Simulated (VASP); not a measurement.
# Mg6ZrN (F-43m) in VASP: relaxation of cell and atoms with PBE

Aim: the relaxation of cell and atoms of Mg6ZrN with PBE.

Program: VASP 6.6.1. These are calculated values, not measurements. Logs are shortened: lines on timing, memory, paths and dates and some standing lists are left out, and cuts for length are marked.

## (1) The cell of the first run

Symmetry: F-43m, No. 216, cubic system. Conventional cell: a = 7.985 Å, b = 7.985 Å, c = 7.985 Å, α = 90.00°, β = 90.00°, γ = 90.00°. Mg (site symmetry 3m) has 1 N at 1.63 Å and 1 Mg at 1.83 Å within 2.2 Å. Mg (site symmetry -43m) has 4 Mg at 1.83 Å within 2.4 Å. Mg (site symmetry -43m) has 18 Mg at 3.29 to 3.99 Å and 4 Zr at 3.46 Å and 4 N at 3.46 Å within 4.3 Å. Zr (site symmetry -43m) has 20 Mg at 3.33 to 3.46 Å and 6 N at 3.99 Å within 4.4 Å. Within 2.2 Å of N (site symmetry -43m) lie 4 Mg at 1.63 Å.

The cell was generated, and may not be a known phase.

## (2) Relaxation of cell and atoms, PBE

File INCAR:

```
PREC     = Accurate       # precision mode
ENCUT    = 600            # plane-wave cutoff, eV
EDIFF    = 1E-7           # SCF threshold, eV
ISMEAR   = 0              # smearing method
SIGMA    = 0.2            # smearing width, eV
LREAL    = False          # projectors in reciprocal space
LASPH    = True           # aspherical terms in the spheres
NELM     = 120            # most SCF steps
ALGO     = Normal         # electronic algorithm
ISIF     = 3              # what is computed and relaxed
LWAVE    = False          # write WAVECAR
LCHARG   = False          # write CHGCAR
GGA      = PE             # functional
IBRION   = 2              # ionic algorithm
NSW      = 36             # ionic steps
EDIFFG   = -0.08          # ionic threshold
GGA_COMPAT= False        
NELMIN   = 4
```

File KPOINTS:

```
regular mesh
0
Gamma
  4 4 4
```

File POSCAR:

```
Mg6ZrN
1.0
    0.0000000000      3.9923692100      3.9923692100
    3.9923692100      0.0000000000      3.9923692100
    3.9923692100      3.9923692100      0.0000000000
Mg Zr N
6 1 1
Direct
    0.3678725200      0.3678725200      0.3678725200
    0.3678725200      0.3678725200      0.8963824500
    0.3678725200      0.8963824500      0.3678725200
    0.8963824500      0.3678725200      0.3678725200
    0.5000000000      0.5000000000      0.5000000000
    0.0000000000      0.0000000000      0.0000000000
    0.7500000000      0.7500000000      0.7500000000
    0.2500000000      0.2500000000      0.2500000000
```

Potentials or basis: VASP PAW PBE potentials, release 64 (Mg, Zr_sv, N).

Command:

```
> cat potpaw_PBE.64/Mg/POTCAR potpaw_PBE.64/Zr_sv/POTCAR potpaw_PBE.64/N/POTCAR > POTCAR
> mpirun -np 1 vasp_std > vasp.out
```

OUTCAR:

```text
PREC = Accurate
   ENCUT = 600
   EDIFF = 1E-7
   ISMEAR = 0
   LREAL = False
   LASPH = True
   NELM = 120
   ISIF = 3
   GGA = PE
   IBRION = 2
   NSW = 36
   EDIFFG = -0.08
   NELMIN = 4

 ion  position               nearest neighbor table
   1  0.368  0.368  0.368-   8 1.63   5 1.83   4 2.66   2 2.66   3 2.66   2 2.98   4 2.98   3 2.98
                             6 3.29   6 3.29   6 3.29   7 3.33   7 3.33   7 3.33
   2  0.368  0.368  0.896-   8 1.63   5 1.83   4 2.66   1 2.66   3 2.66   3 2.98   4 2.98   1 2.98
                             6 3.29   6 3.29   6 3.29   7 3.33   7 3.33   7 3.33
   3  0.368  0.896  0.368-   8 1.63   5 1.83   4 2.66   1 2.66   2 2.66   4 2.98   2 2.98   1 2.98
                             6 3.29   6 3.29   6 3.29   7 3.33   7 3.33   7 3.33
   4  0.896  0.368  0.368-   8 1.63   5 1.83   3 2.66   1 2.66   2 2.66   3 2.98   2 2.98   1 2.98
                             6 3.29   6 3.29   6 3.29   7 3.33   7 3.33   7 3.33
   5  0.500  0.500  0.500-   1 1.83   2 1.83   3 1.83   4 1.83   7 3.46   7 3.46   7 3.46   7 3.46

   6  0.000  0.000  0.000-   3 3.29   4 3.29   2 3.29   4 3.29   2 3.29   3 3.29   1 3.29   1 3.29
                             1 3.29   4 3.29   3 3.29   2 3.29   7 3.46   7 3.46   7 3.46   7 3.46
   7  0.750  0.750  0.750-   2 3.33   3 3.33   4 3.33   1 3.33   1 3.33   1 3.33   3 3.33   3 3.33
                             4 3.33   2 3.33   2 3.33   4 3.33   5 3.46   5 3.46   5 3.46   5 3.46
   8  0.250  0.250  0.250-   2 1.63   3 1.63   4 1.63   1 1.63

 -----------------------------------------------------------------------------
|                                                                             |
|           W    W    AA    RRRRR   N    N  II  N    N   GGGG   !!!           |
|           W    W   A  A   R    R  NN   N  II  NN   N  G    G  !!!           |
|           W    W  A    A  R    R  N N  N  II  N N  N  G       !!!           |
|           W WW W  AAAAAA  RRRRR   N  N N  II  N  N N  G  GGG   !            |
|           WW  WW  A    A  R   R   N   NN  II  N   NN  G    G                |
|           W    W  A    A  R    R  N    N  II  N    N   GGGG   !!!           |
|                                                                             |
|     The distance between some ions is very small. Please check the          |
|     nearest-neighbor list in the OUTCAR file.                               |
|     I HOPE YOU KNOW WHAT YOU ARE DOING!                                     |
|                                                                             |
 -----------------------------------------------------------------------------

  LATTYP: Found a face centered cubic cell.
 ALAT       =     7.9847384200

  Lattice vectors:

 A1 = (   0.0000000000,   3.9923692100,   3.9923692100)
 A2 = (   3.9923692100,   0.0000000000,   3.9923692100)
 A3 = (   3.9923692100,   3.9923692100,   0.0000000000)

Analysis of symmetry for initial positions (statically):
=====================================================================
 Subroutine PRICEL returns:
 Original cell was already a primitive cell.

 Routine SETGRP: Setting up the symmetry group for a
 face centered cubic supercell.

 Subroutine GETGRP returns: Found 24 space group operations
 (whereof 24 operations were pure point group operations)
 out of a pool of 48 trial point group operations.

The static configuration has the point symmetry T_d .

Analysis of symmetry for dynamics (positions and initial velocities):
=====================================================================
 Subroutine PRICEL returns:
 Original cell was already a primitive cell.

 Routine SETGRP: Setting up the symmetry group for a
 face centered cubic supercell.

 Subroutine GETGRP returns: Found 24 space group operations
 (whereof 24 operations were pure point group operations)
 out of a pool of 48 trial point group operations.

The dynamic configuration has the point symmetry T_d .

 Subroutine INISYM returns: Found 24 space group operations
 (whereof 24 operations are pure point group operations),
 and found     1 'primitive' translations

----------------------------------------------------------------------------------------

                                     Primitive cell

  volume of cell :     127.2688

  direct lattice vectors                    reciprocal lattice vectors
     0.000000000  3.992369210  3.992369210    -0.125238918  0.125238918  0.125238918
     3.992369210  0.000000000  3.992369210     0.125238918 -0.125238918  0.125238918
     3.992369210  3.992369210  0.000000000     0.125238918  0.125238918 -0.125238918

  length of vectors
     5.646062683  5.646062683  5.646062683     0.216920169  0.216920169  0.216920169

  position of ions in fractional coordinates (direct lattice)
     0.367872520  0.367872520  0.367872520
     0.367872520  0.367872520  0.896382450
     0.367872520  0.896382450  0.367872520
     0.896382450  0.367872520  0.367872520
     0.500000000  0.500000000  0.500000000
     0.000000000  0.000000000  0.000000000
     0.750000000  0.750000000  0.750000000
     0.250000000  0.250000000  0.250000000

  ion indices of the primitive-cell ions
   primitive index   ion index
                 1           1
                 2           2
                 3           3
                 4           4
                 5           5
                 6           6
                 7           7
                 8           8

----------------------------------------------------------------------------------------

 KPOINTS: regular mesh

Automatic generation of k-mesh.
 Grid dimensions read from file:
 generate k-points for:    4    4    4

 Generating k-lattice:

  Cartesian coordinates                     Fractional coordinates (reciprocal lattice)
    -0.031309729  0.031309729  0.031309729     0.250000000  0.000000000  0.000000000
     0.031309729 -0.031309729  0.031309729     0.000000000  0.250000000  0.000000000
     0.031309729  0.031309729 -0.031309729     0.000000000  0.000000000  0.250000000

  Length of vectors
     0.054230042  0.054230042  0.054230042

  Shift w.r.t. Gamma in fractional coordinates (k-lattice)
     0.000000000  0.000000000  0.000000000

 Subroutine IBZKPT returns following result:
 ===========================================

 Found      8 irreducible k-points:

 Following reciprocal coordinates:
            Coordinates               Weight
  0.000000  0.000000  0.000000      1.000000
  0.250000  0.000000  0.000000      8.000000
  0.500000  0.000000  0.000000      4.000000
  0.250000  0.250000  0.000000      6.000000
  0.500000  0.250000  0.000000     24.000000
 -0.250000  0.250000  0.000000     12.000000
  0.500000  0.500000  0.000000      3.000000
 -0.250000  0.500000  0.250000      6.000000
   k-points           NKPTS =      8   k-points in BZ     NKDIM =      8   number of bands    NBANDS=     19
   number of dos      NEDOS =    301   number of ions     NIONS =      8
   total plane-waves  NPLWV = 110592
   dimension x,y,z NGX =    48 NGY =   48 NGZ =   48
   dimension x,y,z NGXF=    96 NGYF=   96 NGZF=   96
   ions per type =               6   1   1
   NGX,Y,Z   is equivalent  to a cutoff of  14.13, 14.13, 14.13 a.u.
   NGXF,Y,Z  is equivalent  to a cutoff of  28.27, 28.27, 28.27 a.u.
 SYSTEM =  unknown system
   PREC   = accura    normal or accurate (medium, high low for compatibility)
   ISTART =      0    job   : 0-new  1-cont  2-samecut
   ICHARG =      2    charge: 1-file 2-atom 10-const
   ISPIN  =      1    spin polarized calculation?
   LNONCOLLINEAR =      F non collinear calculations
   LSORBIT =      F    spin-orbit coupling
   LASPH  =      T    aspherical Exc in radial PAW
   ENCUT  =  600.0 eV  44.10 Ry    6.64 a.u.  11.28 11.28 11.28*2*pi/ulx,y,z
   NELM   =    120;   NELMIN=  4; NELMDL= -5     # of ELM steps
   EDIFF  = 0.1E-06   stopping-criterion for ELM
   LREAL  =      F    real-space projection
   EDIFFG = -.8E-01   stopping-criterion for IOM
   NSW    =     36    number of steps for IOM
   IBRION =      2    ionic relax: 0-MD 1-quasi-New 2-CG
   NFREE  =      1    steps in history (QN), initial steepest desc. (CG)
   ISIF   =      3    stress and relaxation
   ISYM   =      2    0-nonsym 1-usesym 2-fastsym
   POTIM  = 0.5000    time-step for ionic-motion
   TEBEG  =    0.0;   TEEND  =   0.0 temperature during run
   PSTRESS=    0.0 pullay stress
   NELECT =      29.0000    total number of electrons
   NUPDOWN=      -1.0000    fix difference up-down
   EMIN   =  10.00;   EMAX   =-10.00  energy-range for DOS
   EFERMI =   0.00;   METHOD = LEGACY
   ISMEAR =     0;   SIGMA  =   0.20  broadening in eV -4-tet -1-fermi 0-gaus
   EFERMI_NEDOS =   21; number of points for ismear=-14 and -15
   IALGO  =     38    algorithm
   IMIX   =      4    mixing-type and parameters
     AMIX     =   0.40;   BMIX     =  1.00
     AMIX_MAG =   1.60;   BMIX_MAG =  1.00
  volume/ion in A,a.u.               =      15.91       107.36
  Fermi-wavevector in a.u.,A,eV,Ry     =   0.999924  1.889582 13.603746  0.999847
  Thomas-Fermi vector in A             =   2.132246
   LORBIT       =      0    0 simple, 1 ext, 2 COOP (PROOUT), +10 PAW based schemes
   GGA     = PE    functional components
   LHFCALC =     F    Hartree Fock is set to
   AEXX    =    0.0000 exact exchange contribution
   IVDW    =     0    specifies the selected vdW correction
   LEPSILON=     F    determine dielectric tensor
   LRPA    =     F    only Hartree local field effects (RPA)
 conjugate gradient relaxation of ions
 non-spin polarized calculation
 Gauss-broadening in eV      SIGMA  =   0.20
  energy-cutoff  :      600.00
  volume of cell :      127.27
 maximum number of plane-waves:      4279
 NGX is ok and might be reduce to    48

--------------------------------------- Ionic step        1  -------------------------------------------

 number of electron      28.9999999 magnetization

 Free energy of the ion-electron system (eV)
  ---------------------------------------------------
  ext. energy  EPLUGINS =         0.00000000
  ---------------------------------------------------
  free energy    TOTEN  =        -6.52864312 eV

  energy without entropy =       -6.41094189  energy(sigma->0) =       -6.46979250

 E-fermi :   5.2027     XC(G=0):  -9.8590

 val. band max:        5.1142021272   @ k =  -0.2500   0.5000   0.2500
 cond. band min:       5.2295113683   @ k =  -0.2500   0.5000   0.2500
 fundamental gap:      0.1153092411
 Fermi energy:         5.2026792976

 k-point     1 :       0.0000    0.0000    0.0000
  band No.  band energies     occupation
      1     -44.0504      2.00000
      2     -22.0483      2.00000
      3     -22.0483      2.00000
      4     -22.0483      2.00000
      5      -9.3692      2.00000
      6      -1.4114      2.00000
[... 11 lines left out ...]
     18       6.5072      0.00000
     19       8.7072      0.00000
[... 359 lines left out ...]
  energy  without entropy=      -18.4143185013  energy(sigma->0) =      -18.52509843

--------------------------------------- Ionic step        6  -------------------------------------------

 number of electron      28.9999997 magnetization

 Free energy of the ion-electron system (eV)
  ---------------------------------------------------
  ext. energy  EPLUGINS =         0.00000000
  ---------------------------------------------------
  free energy    TOTEN  =       -18.63666783 eV

  energy without entropy =      -18.41530801  energy(sigma->0) =      -18.52598792

 E-fermi :   1.3427     XC(G=0):  -7.4972

 val. band max:        1.3404321183   @ k =   0.2500   0.0000   0.0000
 cond. band min:       1.3524108125   @ k =  -0.2500   0.5000   0.2500
 fundamental gap:      0.0119786942
 Fermi energy:         1.3426697504

 k-point     1 :       0.0000    0.0000    0.0000
  band No.  band energies     occupation
      1     -49.1681      2.00000
      2     -27.1044      2.00000
      3     -27.1044      2.00000
      4     -27.1044      2.00000
      5     -12.4597      2.00000
      6      -3.3852      2.00000
[... 11 lines left out ...]
     18       2.3390      0.00000
     19       2.5096      0.00000
[... 187 lines left out ...]
  FREE ENERGIE OF THE ION-ELECTRON SYSTEM (eV)
  ---------------------------------------------------
  free  energy   TOTEN  =       -18.6366678273 eV

  energy  without entropy=      -18.4153080058  energy(sigma->0) =      -18.52598792

 reached required accuracy - stopping structural energy minimisation
```

It took 5.5 min on 1 thread of Intel Xeon 8481C, shared host; peak memory 0.35 GiB.

What came out:

| Property | Result |
| --- | --- |
| Free energy | -18.6367 eV |
| Relaxed volume | 31.57 Å³/atom |
| Relaxed cell | a = 7.095 Å, b = 7.095 Å, c = 7.095 Å, α = 60.00°, β = 60.00°, γ = 60.00° |
| Space group after relaxing (to 0.1 Å) | F-43m (No. 216) |
| Energy gained by relaxing | 1513.5 meV/atom |
| Ionic steps | 6 |
| Pressure after relaxing | 0.1 GPa |
| Largest force after relaxing | 0.007 eV/Å |
| Band gap on the k mesh | zero (an odd number of electrons rules out a gap without spin polarisation) |

Forces on the atoms (eV/Å):
```
Mg   0.004  0.004  0.004
Mg  -0.004 -0.004  0.004
Mg  -0.004  0.004 -0.004
Mg   0.004 -0.004 -0.004
Mg   0.000  0.000  0.000
Mg   0.000  0.000  0.000
Zr   0.000  0.000  0.000
N    0.000  0.000  0.000
```

Step by step:
```
step  energy change (eV)  largest force (eV/Å)  pressure (GPa)  volume (Å³)
   1              0.0000                0.1715           53.12       127.27
   2            -10.7812                3.5515           -1.23       251.23
   3            -10.8242                3.5947            1.02       229.12
   4            -10.8447                3.5885            0.05       237.49
   5            -12.1072                0.0864            0.03       252.16
   6            -12.1080                0.0072            0.06       252.54
```

Final structure:
```xyz
8
Lattice="0.0000 5.0169 5.0169 5.0169 0.0000 5.0169 5.0169 5.0169 0.0000" Properties=species:S:1:pos:R:3 pbc="T T T"
Mg    3.5945    3.5945    3.5945
Mg    6.4392    6.4392    3.5945
Mg    6.4392    3.5945    6.4392
Mg    3.5945    6.4392    6.4392
Mg    5.0169    5.0169    5.0169
Mg    5.0169    0.0000    5.0169
Zr    7.5253    7.5253    7.5253
N     2.5084    2.5084    2.5084
```

Caveat: the volume moved by over 15 % at a fixed basis, so the end points are rough.
